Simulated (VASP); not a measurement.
Wanted: the native input for a VASP 6.6.1 run.

```yaml
Task: single point
Functional: PBE
Dispersion: D3(BJ)
Potentials_or_basis: VASP PAW PBE potentials, release 64 (In_d, N, H)
Cutoff: 520 eV
k_mesh: 12 × 12 × 1
Occupations: gaussian, width 0.05 eV
Spin: no spin polarisation
Dipole_correction: yes
Further_INCAR_settings: ALGO = Normal; EDIFF = 1e-06; NBANDS = 18; NELMDL = -8
```

The structure of InH2N lies in POSCAR:

```
InH2N
1.0
    3.5407223633      0.0000000000      0.0000000000
   -1.7703611817      3.0663555144      0.0000000000
    0.0000000000      0.0000000000     20.4600000920
In N H
1 1 2
Direct
    0.3333333333      0.6666666667      0.5022063276
    0.6666666667      0.3333333333      0.4633354652
    0.3333333333      0.6666666667      0.5864871843
    0.6666666667      0.3333333333      0.4132691647
```

These files were run (other wordings do the same):

INCAR

```
SYSTEM = InH2N
PREC     = Accurate       ! precision mode
ENCUT    = 520            ! plane-wave cutoff, eV
EDIFF    = 1E-6           ! SCF threshold, eV
ISMEAR   = 0              ! smearing method
SIGMA    = 0.05           ! smearing width, eV
LREAL    = .FALSE.        ! projectors in reciprocal space
LASPH    = .TRUE.         ! aspherical terms in the spheres
NELM     = 120            ! most SCF steps
ALGO     = Normal         ! electronic algorithm
ISIF     = 2              ! what is computed and relaxed
LWAVE    = .FALSE.        ! write WAVECAR
LCHARG   = .FALSE.        ! write CHGCAR
LDIPOL   = .TRUE.       
IDIPOL   = 3            
DIPOL    = 0.5 0.5 0.491
GGA      = PE             ! functional
IVDW     = 12             ! dispersion correction
NBANDS   = 18             ! bands
GGA_COMPAT= .FALSE.      
NELMDL   = -8
```

KPOINTS

```
regular mesh
0
G
  12 12 1
  0 0 0
```

Potentials or basis: VASP PAW PBE potentials, release 64 (In_d, N, H).

The run is started by

```sh
$ cat potpaw_PBE.64/In_d/POTCAR potpaw_PBE.64/N/POTCAR potpaw_PBE.64/H/POTCAR > POTCAR
$ mpirun -np 1 vasp_std > vasp.out
```

Results of the run:

```json
{"Largest force": "0.066 eV/Å", "Band gap on the k mesh": "2.29 eV", "Dispersion energy per atom": "-0.073 eV"}
```

Caveat: spin-orbit coupling is left out, which moves the levels of the heavy elements.

It took 100 s on 1 thread of Intel Xeon 8481C, on a shared host, peak memory 0.4 GiB.
